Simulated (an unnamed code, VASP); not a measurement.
## ScCd in VASP and in the unnamed code

```
Sc Cd
1.0
     0.00000    2.61403    2.61403
     2.61403    0.00000    2.61403
     2.61403    2.61403    0.00000
Sc Cd
1 1
Direct
  0.50000 0.50000 0.50000
  0.00000 0.00000 0.00000
```

Alike in both runs: task single point; functional r2SCAN; k mesh 6 × 6 × 6; no spin polarisation.

```csv
,VASP,unnamed code
version,VASP 6.6.1,unnamed code
potentials or method,"VASP PAW PBE potentials, release 64 (Sc_sv, Cd)",PAW plane waves
plane-wave cutoff (eV),550,500
occupations,"fermi-dirac, width 0.1 eV",fermi-dirac
valence electrons in the cell,23,31
```

The unnamed code gave:

```
gap on the k mesh at the Fermi level (eV) : none
pressure (GPa)                            : 36.7
```

Question: What did VASP give for the same quantities?

Answer: gap on the k mesh at the Fermi level (eV): none; pressure (GPa): 37.9.

VASP's potentials were made for PBE, not for r2SCAN. A gap of «none» marks a metal or a gap that the smearing closes. Both programs put the cell under a high pressure, so it lies far from rest at this level. VASP's potentials hold 23 valence electrons a cell and the unnamed code's 31, so a difference there can come from the potentials and not from the codes.

Cost of the runs:

- unnamed code: 1.4 s of wall time on 1 thread of an Intel Xeon 6975P-C (Granite Rapids), started by `dft run input.yaml --threads 1 --pin off --max-ram 2560MiB --backend cpu --events-out ev --progress --plain --runs-dir out`.

Each run was timed once on a host shared with other jobs, which can slow it. A run may also have computed things that aren't shown. The unnamed code was a development build. These times show the scale of the cost.
